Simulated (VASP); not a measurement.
# Pd (P6_3/mmc) in VASP: further runs

The runs below take Pd through single point, with PBE.

Program: VASP 6.6.1. These are calculated values, not measurements. Logs are shortened: lines on timing, memory, paths and dates and some standing lists are left out, and cuts for length are marked.

## 1. The cell of the first run

The structure is hexagonal, space group P6_3/mmc (No. 194). Conventional cell: a = 2.864 Å, b = 2.864 Å, c = 4.779 Å, α = 90.00°, β = 90.00°, γ = 120.00°. Within 3.8 Å of Pd (site symmetry -6m2) lie 12 Pd at 2.86 to 2.91 Å.

This isn't the form of Pd at room conditions, which is fcc.

## 2. Single point, PBE, collinear spin (16.97 Å³/atom)

The input, INCAR:

```
PREC = Accurate
ENCUT = 520
EDIFF = 1E-7
ISMEAR = 0
SIGMA = 0.1
LREAL = False
LASPH = True
NELM = 150
ALGO = Fast
ISIF = 2
LWAVE = False
LCHARG = True
ISPIN = 2
MAGMOM = 0.41 0.41
LORBIT = 11
LMAXMIX = 4
GGA = PE
LELF = True
LVHAR = True
NBANDS = 21
```

The input, KPOINTS:

```
Automatic mesh
0
Gamma
  18 18 10
```

The input, POSCAR:

```
Pd
1.0
    2.8635676769      0.0000000000      0.0000000000
   -1.4317838384      2.4799223536      0.0000000000
    0.0000000000      0.0000000000      4.7791851884
Pd
2
Direct
    0.6666666667      0.3333333333      0.7500000000
    0.3333333333      0.6666666667      0.2500000000
```

Potentials or basis: VASP PAW PBE potentials, release 64 (Pd).

On the command line:

```sh
$ cat potpaw_PBE.64/Pd/POTCAR > POTCAR
$ mpirun -np 1 vasp_std > vasp.out
```

OUTCAR:

```text
PREC = Accurate
   ENCUT = 520
   EDIFF = 1E-7
   ISMEAR = 0
   LREAL = False
   LASPH = True
   NELM = 150
   ISIF = 2
   ISPIN = 2
   LORBIT = 11
   GGA = PE

 ion  position               nearest neighbor table
   1  0.667  0.333  0.750-   2 2.91   2 2.91   2 2.91   2 2.91   2 2.91   2 2.91
   2  0.333  0.667  0.250-   1 2.91   1 2.91   1 2.91   1 2.91   1 2.91   1 2.91

  LATTYP: Found a hexagonal cell.
 ALAT       =     2.8635676769
 C/A-ratio  =     1.6689618433

  Lattice vectors:

 A1 = (   2.8635676769,   0.0000000000,   0.0000000000)
 A2 = (  -1.4317838384,   2.4799223536,   0.0000000000)
 A3 = (   0.0000000000,   0.0000000000,   4.7791851884)

Analysis of symmetry for initial positions (statically):
=====================================================================
 Subroutine PRICEL returns:
 Original cell was already a primitive cell.

 Routine SETGRP: Setting up the symmetry group for a
 hexagonal supercell.

 Subroutine GETGRP returns: Found 24 space group operations
 (whereof 12 operations were pure point group operations)
 out of a pool of 24 trial point group operations.

The static configuration has the point symmetry D_3d.
 The point group associated with its full space group is D_6h.

Analysis of symmetry for dynamics (positions and initial velocities):
=====================================================================
 Subroutine PRICEL returns:
 Original cell was already a primitive cell.

 Routine SETGRP: Setting up the symmetry group for a
 hexagonal supercell.

 Subroutine GETGRP returns: Found 24 space group operations
 (whereof 12 operations were pure point group operations)
 out of a pool of 24 trial point group operations.

The dynamic configuration has the point symmetry D_3d.
 The point group associated with its full space group is D_6h.

Analysis of structural, dynamic, and magnetic symmetry:
=====================================================================
 Subroutine PRICEL returns:
 Original cell was already a primitive cell.

 Routine SETGRP: Setting up the symmetry group for a
 hexagonal supercell.

 Subroutine GETGRP returns: Found 24 space group operations
 (whereof 12 operations were pure point group operations)
 out of a pool of 24 trial point group operations.

The overall configuration has the point symmetry D_3d.
 The point group associated with its full space group is D_6h.

 Subroutine INISYM returns: Found 24 space group operations
 (whereof 12 operations are pure point group operations),
 and found     1 'primitive' translations

----------------------------------------------------------------------------------------

                                     Primitive cell

  volume of cell :      33.9390

  direct lattice vectors                    reciprocal lattice vectors
     2.863567677  0.000000000  0.000000000     0.349214725  0.201619216  0.000000000
    -1.431783838  2.479922354  0.000000000     0.000000000  0.403238431  0.000000000
     0.000000000  0.000000000  4.779185188     0.000000000  0.000000000  0.209240689

  length of vectors
     2.863567677  2.863567677  4.779185188     0.403238431  0.403238431  0.209240689

  position of ions in fractional coordinates (direct lattice)
     0.666666667  0.333333333  0.750000000
     0.333333333  0.666666667  0.250000000

  ion indices of the primitive-cell ions
   primitive index   ion index
                 1           1
                 2           2

----------------------------------------------------------------------------------------

 KPOINTS: Automatic mesh

Automatic generation of k-mesh.
 Grid dimensions read from file:
 generate k-points for:   18   18   10

 Generating k-lattice:

  Cartesian coordinates                     Fractional coordinates (reciprocal lattice)
     0.019400818  0.011201068  0.000000000     0.055555556 -0.000000000  0.000000000
     0.000000000  0.022402135  0.000000000     0.000000000  0.055555556  0.000000000
     0.000000000  0.000000000  0.020924069     0.000000000  0.000000000  0.100000000

  Length of vectors
     0.022402135  0.022402135  0.020924069

  Shift w.r.t. Gamma in fractional coordinates (k-lattice)
     0.000000000  0.000000000  0.000000000

 Subroutine IBZKPT returns following result:
 ===========================================

 Found    222 irreducible k-points:

 Following reciprocal coordinates:
            Coordinates               Weight
  0.000000  0.000000  0.000000      1.000000
  0.055556  0.000000  0.000000      6.000000
  0.111111  0.000000  0.000000      6.000000
  0.166667  0.000000  0.000000      6.000000
  0.222222  0.000000  0.000000      6.000000
  0.277778  0.000000  0.000000      6.000000
[... 16 lines left out ...]
  0.333333  0.111111  0.000000     12.000000
  0.388889  0.111111  0.000000     12.000000
 [... further k-points ...]
   k-points           NKPTS =    222   k-points in BZ     NKDIM =    222   number of bands    NBANDS=     21
   number of dos      NEDOS =    301   number of ions     NIONS =      2
   total plane-waves  NPLWV =  20736
   dimension x,y,z NGX =    24 NGY =   24 NGZ =   36
   dimension x,y,z NGXF=    48 NGYF=   48 NGZF=   72
   ions per type =               2
   NGX,Y,Z   is equivalent  to a cutoff of  13.93, 13.93, 12.52 a.u.
   NGXF,Y,Z  is equivalent  to a cutoff of  27.87, 27.87, 25.05 a.u.
 SYSTEM =  unknown system
   PREC   = accura    normal or accurate (medium, high low for compatibility)
   ISTART =      0    job   : 0-new  1-cont  2-samecut
   ICHARG =      2    charge: 1-file 2-atom 10-const
   ISPIN  =      2    spin polarized calculation?
   LNONCOLLINEAR =      F non collinear calculations
   LSORBIT =      F    spin-orbit coupling
   LASPH  =      T    aspherical Exc in radial PAW
   ENCUT  =  520.0 eV  38.22 Ry    6.18 a.u.   5.32  5.32  8.89*2*pi/ulx,y,z
   NELM   =    150;   NELMIN=  2; NELMDL= -5     # of ELM steps
   EDIFF  = 0.1E-06   stopping-criterion for ELM
   LREAL  =      F    real-space projection
   EDIFFG = 0.1E-05   stopping-criterion for IOM
   NSW    =      0    number of steps for IOM
   IBRION =     -1    ionic relax: 0-MD 1-quasi-New 2-CG
   NFREE  =      0    steps in history (QN), initial steepest desc. (CG)
   ISIF   =      2    stress and relaxation
   ISYM   =      2    0-nonsym 1-usesym 2-fastsym
   POTIM  = 0.5000    time-step for ionic-motion
   TEBEG  =    0.0;   TEEND  =   0.0 temperature during run
   PSTRESS=    0.0 pullay stress
   NELECT =      20.0000    total number of electrons
   NUPDOWN=      -1.0000    fix difference up-down
   EMIN   =  10.00;   EMAX   =-10.00  energy-range for DOS
   EFERMI =   0.00;   METHOD = LEGACY
   ISMEAR =     0;   SIGMA  =   0.10  broadening in eV -4-tet -1-fermi 0-gaus
   EFERMI_NEDOS =   21; number of points for ismear=-14 and -15
   IALGO  =     68    algorithm
   IMIX   =      4    mixing-type and parameters
     AMIX     =   0.40;   BMIX     =  1.00
     AMIX_MAG =   1.60;   BMIX_MAG =  1.00
  volume/ion in A,a.u.               =      16.97       114.52
  Fermi-wavevector in a.u.,A,eV,Ry     =   1.372519  2.593685 25.630769  1.883808
  Thomas-Fermi vector in A             =   2.498119
   LORBIT       =     11    0 simple, 1 ext, 2 COOP (PROOUT), +10 PAW based schemes
   GGA     = PE    functional components
   LHFCALC =     F    Hartree Fock is set to
   AEXX    =    0.0000 exact exchange contribution
   IVDW    =     0    specifies the selected vdW correction
   LEPSILON=     F    determine dielectric tensor
   LRPA    =     F    only Hartree local field effects (RPA)
 spin polarized calculation
 RMM-DIIS sequential band-by-band and
 Gauss-broadening in eV      SIGMA  =   0.10
  energy-cutoff  :      520.00
  volume of cell :       33.94
 maximum number of plane-waves:       930
 NGX is ok and might be reduce to    24

 number of electron      19.9999994 magnetization       0.7735384

 Free energy of the ion-electron system (eV)
  ---------------------------------------------------
  ext. energy  EPLUGINS =         0.00000000
  ---------------------------------------------------
  free energy    TOTEN  =       -10.25701321 eV

  energy without entropy =      -10.23730413  energy(sigma->0) =      -10.24715867

 E-fermi :   7.6417     XC(G=0): -12.3246

 val. band max:        7.6401662374   @ k =   0.4444   0.0000   0.1000
 cond. band min:       7.6421068350   @ k =   0.3333   0.0000   0.2000
 fundamental gap:      0.0019405976
 Fermi energy:         7.6417461286

 spin component 1

 k-point     1 :       0.0000    0.0000    0.0000
  band No.  band energies     occupation
      1       1.4780      1.00000
      2       3.1877      1.00000
      3       5.0861      1.00000
      4       5.2773      1.00000
      5       5.2773      1.00000
      6       5.5489      1.00000
[... 13 lines left out ...]
     20      30.7299      0.00000
     21      31.0644      0.00000
[... 529 lines left out ...]
 k-point    24 :       0.3889    0.1111    0.0000
  band No.  band energies     occupation
      1       3.5545      1.00000
      2       3.8404      1.00000
      3       3.8434      1.00000
      4       5.2379      1.00000
      5       5.5107      1.00000
      6       5.7025      1.00000
[... 13 lines left out ...]
     20      29.2277      0.00000
     21      32.4274      0.00000

 [... further k-points ...]

 spin component 2

 k-point     1 :       0.0000    0.0000    0.0000
  band No.  band energies     occupation
      1       1.4929      1.00000
      2       3.3880      1.00000
      3       5.3926      1.00000
      4       5.5641      1.00000
      5       5.5641      1.00000
      6       5.8436      1.00000
[... 13 lines left out ...]
     20      30.7697      0.00000
     21      31.0668      0.00000
[... 529 lines left out ...]
 k-point    24 :       0.3889    0.1111    0.0000
  band No.  band energies     occupation
      1       3.7873      1.00000
      2       4.0293      1.00000
      3       4.0344      1.00000
      4       5.4710      1.00000
      5       5.7335      1.00000
      6       5.9094      1.00000
[... 13 lines left out ...]
     20      29.2835      0.00000
     21      32.4389      0.00000

 [... further k-points ...]
[... 5 lines left out ...]
  --------------------------------------------------------------------------------------
  -------------------------------------------------------------------------------------
  Total       -2.5854572     -2.5854572     -2.5870955     -0.0000000     -0.0000000      0.0000000
  in kB     -122.0530217   -122.0530217   -122.1303625     -0.0000000     -0.0000000      0.0000000
  external PRESSURE =    -122.0788020 kB  Pullay stress =       0.0000000 kB

 VOLUME and BASIS-vectors are now :
 -----------------------------------------------------------------------------
  energy-cutoff  :      520.00
  volume of cell :       33.94
      direct lattice vectors                 reciprocal lattice vectors
     2.863567677  0.000000000  0.000000000     0.349214725  0.201619216  0.000000000
    -1.431783838  2.479922354  0.000000000     0.000000000  0.403238431  0.000000000
     0.000000000  0.000000000  4.779185188     0.000000000  0.000000000  0.209240689

 POSITION                                       TOTAL-FORCE (eV/Angst)
 -----------------------------------------------------------------------------------
      1.43178      0.82664      3.58439         0.000000     -0.000000      0.000000
     -0.00000      1.65328      1.19480        -0.000000      0.000000      0.000000
 -----------------------------------------------------------------------------------
    total drift:                               -0.000000      0.000000     -0.000000

  FREE ENERGIE OF THE ION-ELECTRON SYSTEM (eV)
  ---------------------------------------------------
  free  energy   TOTEN  =       -10.2570132090 eV

  energy  without entropy=      -10.2373041330  energy(sigma->0) =      -10.24715867

 total charge

# of ion       s       p       d       tot
------------------------------------------
    1        0.421   0.347   8.426   9.194
    2        0.421   0.347   8.426   9.194
--------------------------------------------------
tot          0.842   0.694  16.852  18.389

 magnetization (x)

# of ion       s       p       d       tot
------------------------------------------
    1       -0.003  -0.009   0.404   0.392
    2       -0.003  -0.009   0.404   0.392
--------------------------------------------------
tot         -0.006  -0.017   0.807   0.785
```

Run time: 3.3 min. Hardware: 1 thread of Intel Xeon Platinum 8259CL at 2.50GHz (Skylake/Cascade Lake), shared host; peak memory 0.33 GiB.

Results:

| Property | Result |
| --- | --- |
| Free energy | -10.2570 eV |
| Pressure | -12.2 GPa |
| Net moment | 0.77 μB per cell |
| Site moments | Pd +0.39 μB |
| Valence electrons inside the program's atomic spheres | Pd 9.19 |

Caveat: the cell stands under tension.

## 3. Single point, PBE, collinear spin

The input, INCAR:

```
SYSTEM = Pd
PREC = Accurate
ENCUT = 520
EDIFF = 1E-6
ISMEAR = 0
SIGMA = 0.1
LREAL = .FALSE.
LASPH = .TRUE.
NELM = 150
ALGO = Normal
ISIF = 2
LWAVE = .FALSE.
LCHARG = .TRUE.
ISPIN = 2
MAGMOM = 0.41 0.41
LORBIT = 11
LMAXMIX = 4
GGA = PE
LELF = .TRUE.
LVHAR = .TRUE.
NBANDS = 21
```

The input, KPOINTS:

```
Automatic mesh
0
G
  18 18 10
  0 0 0
```

POSCAR is that of step 2.

Potentials or basis: VASP PAW PBE potentials, release 64 (Pd).

On the command line:

```sh
$ cat potpaw_PBE.64/Pd/POTCAR > POTCAR
$ mpirun -np 1 vasp_std > vasp.out
```

OUTCAR:

```text
SYSTEM = Pd
   PREC = Accurate
   ENCUT = 520
   EDIFF = 1E-6
   ISMEAR = 0
   LREAL = .FALSE.
   LASPH = .TRUE.
   NELM = 150
   ISIF = 2
   ISPIN = 2
   LORBIT = 11
   GGA = PE

 ion  position               nearest neighbor table
   1  0.667  0.333  0.750-   2 2.91   2 2.91   2 2.91   2 2.91   2 2.91   2 2.91
   2  0.333  0.667  0.250-   1 2.91   1 2.91   1 2.91   1 2.91   1 2.91   1 2.91

  LATTYP: Found a hexagonal cell.
 ALAT       =     2.8635676769
 C/A-ratio  =     1.6689618433

  Lattice vectors:

 A1 = (   2.8635676769,   0.0000000000,   0.0000000000)
 A2 = (  -1.4317838384,   2.4799223536,   0.0000000000)
 A3 = (   0.0000000000,   0.0000000000,   4.7791851884)

Analysis of symmetry for initial positions (statically):
=====================================================================
 Subroutine PRICEL returns:
 Original cell was already a primitive cell.

 Routine SETGRP: Setting up the symmetry group for a
 hexagonal supercell.

 Subroutine GETGRP returns: Found 24 space group operations
 (whereof 12 operations were pure point group operations)
 out of a pool of 24 trial point group operations.

The static configuration has the point symmetry D_3d.
 The point group associated with its full space group is D_6h.

Analysis of symmetry for dynamics (positions and initial velocities):
=====================================================================
 Subroutine PRICEL returns:
 Original cell was already a primitive cell.

 Routine SETGRP: Setting up the symmetry group for a
 hexagonal supercell.

 Subroutine GETGRP returns: Found 24 space group operations
 (whereof 12 operations were pure point group operations)
 out of a pool of 24 trial point group operations.

The dynamic configuration has the point symmetry D_3d.
 The point group associated with its full space group is D_6h.

Analysis of structural, dynamic, and magnetic symmetry:
=====================================================================
 Subroutine PRICEL returns:
 Original cell was already a primitive cell.

 Routine SETGRP: Setting up the symmetry group for a
 hexagonal supercell.

[... 146 lines left out ...]
 Free energy of the ion-electron system (eV)
  ---------------------------------------------------
  ext. energy  EPLUGINS =         0.00000000
  ---------------------------------------------------
  free energy    TOTEN  =       -10.25701307 eV

  energy without entropy =      -10.23729966  energy(sigma->0) =      -10.24715636

 E-fermi :   7.6418     XC(G=0): -12.3246

 val. band max:        7.6402236464   @ k =   0.4444   0.0000   0.1000
 cond. band min:       7.6421617286   @ k =   0.3333   0.0000   0.2000
 fundamental gap:      0.0019380821
 Fermi energy:         7.6417931399

 spin component 1

 k-point     1 :       0.0000    0.0000    0.0000
  band No.  band energies     occupation
      1       1.4781      1.00000
      2       3.1878      1.00000
      3       5.0863      1.00000
      4       5.2774      1.00000
      5       5.2774      1.00000
      6       5.5490      1.00000
[... 565 lines left out ...]
     20      29.2278      0.00000
     21      32.4253      0.00000

 [... further k-points ...]

 spin component 2

 k-point     1 :       0.0000    0.0000    0.0000
  band No.  band energies     occupation
      1       1.4929      1.00000
      2       3.3880      1.00000
      3       5.3926      1.00000
      4       5.5641      1.00000
      5       5.5641      1.00000
      6       5.8437      1.00000
[... 565 lines left out ...]
     20      29.2835      0.00000
     21      32.4390      0.00000

 [... further k-points ...]
[... 5 lines left out ...]
  --------------------------------------------------------------------------------------
  -------------------------------------------------------------------------------------
  Total       -2.5877678     -2.5877678     -2.5893324     -0.0000000      0.0000000     -0.0000000
  in kB     -122.1621016   -122.1621016   -122.2359600     -0.0000000      0.0000000     -0.0000000
  external PRESSURE =    -122.1867211 kB  Pullay stress =       0.0000000 kB

 VOLUME and BASIS-vectors are now :
 -----------------------------------------------------------------------------
  energy-cutoff  :      520.00
  volume of cell :       33.94
      direct lattice vectors                 reciprocal lattice vectors
     2.863567677  0.000000000  0.000000000     0.349214725  0.201619216  0.000000000
    -1.431783838  2.479922354  0.000000000     0.000000000  0.403238431  0.000000000
     0.000000000  0.000000000  4.779185188     0.000000000  0.000000000  0.209240689

 POSITION                                       TOTAL-FORCE (eV/Angst)
 -----------------------------------------------------------------------------------
      1.43178      0.82664      3.58439        -0.000000     -0.000000      0.000000
     -0.00000      1.65328      1.19480         0.000000      0.000000      0.000000
 -----------------------------------------------------------------------------------
    total drift:                               -0.000000      0.000000     -0.000000

  FREE ENERGIE OF THE ION-ELECTRON SYSTEM (eV)
  ---------------------------------------------------
  free  energy   TOTEN  =       -10.2570130700 eV

  energy  without entropy=      -10.2372996577  energy(sigma->0) =      -10.24715636

 total charge

# of ion       s       p       d       tot
------------------------------------------
    1        0.421   0.347   8.426   9.194
    2        0.421   0.347   8.426   9.194
--------------------------------------------------
tot          0.842   0.694  16.852  18.389

 magnetization (x)

# of ion       s       p       d       tot
------------------------------------------
    1       -0.003  -0.009   0.404   0.392
    2       -0.003  -0.009   0.404   0.392
--------------------------------------------------
tot         -0.006  -0.017   0.807   0.785
```

stdout:

```text
POSCAR found type information on POSCAR Pd
 POSCAR found :  1 types and       2 ions
 scaLAPACK will be used
 LDA part: xc-table for (Slater+PW92), standard interpolation
 POSCAR, INCAR and KPOINTS ok, starting setup
 FFT: planning ... GRIDC
 FFT: planning ... GRID_SOFT
 FFT: planning ... GRID
 WAVECAR not read
 entering main loop
```

It took 2.9 min on 1 thread of Intel Xeon Platinum 8259CL at 2.50GHz (Skylake/Cascade Lake), shared host; peak memory 0.33 GiB.

Results:

```
Free energy                                           : -10.2570 eV
Pressure                                              : -12.2 GPa
Net moment                                            : 0.77 μB per cell
Site moments                                          : Pd +0.39 μB
Valence electrons inside the program's atomic spheres : Pd 9.19
```

Caveat: the cell stands under tension.
